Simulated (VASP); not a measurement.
Set up this calculation in VASP 6.6.1, as the native input.

| Quantity | Value |
| --- | --- |
| Task | single point |
| Functional | PBEsol |
| Potentials or basis | VASP PAW PBE potentials, release 64 (Cr_pv) |
| Cutoff | 520 eV |
| k mesh | 20 × 20 × 20 |
| Occupations | gaussian, width 0.1 eV |
| Spin | no spin polarisation |
| Dipole correction | no |
| Further INCAR settings | ALGO = Fast; EDIFF = 1e-06; NBANDS = 12 |

The structure of Cr lies in POSCAR:

```
Cr
1.0
   -1.4070850358      1.4070850358      1.4070850358
    1.4070850358     -1.4070850358      1.4070850358
    1.4070850358      1.4070850358     -1.4070850358
Cr
1
Direct
    0.0000000000      0.0000000000      0.0000000000
```

These files were run (other wordings do the same):

INCAR

```
SYSTEM = Cr
ALGO     = Fast           ! electronic algorithm
EDIFF    = 1E-6           ! SCF threshold, eV
ENCUT    = 520            ! plane-wave cutoff, eV
GGA      = PS             ! functional
ISIF     = 2              ! what is computed and relaxed
ISMEAR   = 0              ! smearing method
LASPH    = .True.         ! aspherical terms in the spheres
LCHARG   = .False.        ! write CHGCAR
LREAL    = .False.        ! projectors in reciprocal space
LWAVE    = .False.        ! write WAVECAR
NBANDS   = 12             ! bands
NELM     = 80             ! most SCF steps
PREC     = Accurate       ! precision mode
SIGMA    = 0.1            ! smearing width, eV
```

KPOINTS

```
k-points
0
Gamma
  20 20 20
  0 0 0
```

Potentials or basis: VASP PAW PBE potentials, release 64 (Cr_pv).

Run with:

```sh
$ cat potpaw_PBE.64/Cr_pv/POTCAR > POTCAR
$ mpirun -np 1 vasp_std > vasp.out
```

It gave:

```yaml
Pressure: -0.5 GPa
Band_gap_on_the_k_mesh: zero (band 6 reaches 13.94 eV, above the bottom of band 7 at 10.39 eV)
```

Caveat: the PAW data sets were made with another functional, which shifts forces and pressure a little; the run has no spin polarisation.

Run time: 43 s on 1 thread of Intel Xeon 8259CL, on a shared host, peak memory 0.14 GiB.
